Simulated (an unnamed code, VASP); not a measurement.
## MgO: VASP beside the unnamed code

```xyz
12
Lattice="5.5231 0.0000 0.0000 0.0000 5.5231 0.0000 0.0000 0.0000 5.5231" Properties=species:S:1:pos:R:3 pbc="T T T"
Mg    1.3808   -0.1310    2.7615
Mg    0.0000    2.8925    1.3808
Mg    2.7615    4.1423    0.0000
Mg    4.1423   -0.1310    2.7615
Mg    0.0000    2.8925    4.1423
Mg    2.7615    1.3808    0.0000
O     1.3808    2.7024    0.0000
O     2.7615    0.0592    1.3808
O     0.0000    4.1423    2.7615
O     4.1423    2.7024    0.0000
O     2.7615    0.0592    4.1423
O     0.0000    1.3808    2.7615
```

Change from the starting cell: mode 14 frozen in at -0.072 Å and mode 24 at -0.115 Å (largest displacements).

Alike in both runs: task single point; functional LDA; k mesh 4 × 4 × 4; occupations gaussian, width 0.05 eV; no spin polarisation.

|  | VASP | unnamed code |
| --- | --- | --- |
| version | VASP 6.6.1 | unnamed code |
| potentials or method | VASP PAW LDA potentials, release 64 (Mg, O), cutoff 520 eV | scalar-relativistic, plane waves, PAW |
| valence electrons in the cell | 48 | 96 |

VASP gave:

- gap on the k mesh at the Fermi level (eV): 2.54
- least direct gap on the mesh (eV): 2.58
- pressure (GPa): -0.1
- traceless stress, the component that is largest in VASP (GPa): -0.55
- rms of the force components (eV/Å): 0.910

Task: Which values does the unnamed code return?

Result: gap on the k mesh at the Fermi level (eV): 2.56; least direct gap on the mesh (eV): 2.59; pressure (GPa): 0.6; traceless stress, the component that is largest in VASP (GPa): -0.56; rms of the force components (eV/Å): 0.890.

LDA's correlation is that of Perdew and Zunger in VASP and of Perdew and Wang (1992) in the unnamed code. Atom by atom the forces differ by 0.020 eV/Å (rms over components). VASP's potentials hold 48 valence electrons a cell and the unnamed code's 96, so a difference there can come from the potentials and not from the codes.

Cost of the runs:

|  | VASP | unnamed code |
| --- | --- | --- |
| wall time | not given | 6.6 s |
| run on | 1 core | 4 threads |
| processor | Intel Xeon 6975P-C | Arm Neoverse V1 |
| launch command | `mpirun -np 1 vasp_std > vasp.out` | `dft run input.yaml --threads 4 --pin off --max-ram 8192MiB --backend cpu --events-out ev --progress --plain --runs-dir out` |

Each time is that of a single run on a shared host, so it is rough. A time includes anything else that the run computed. The unnamed code was a development build.
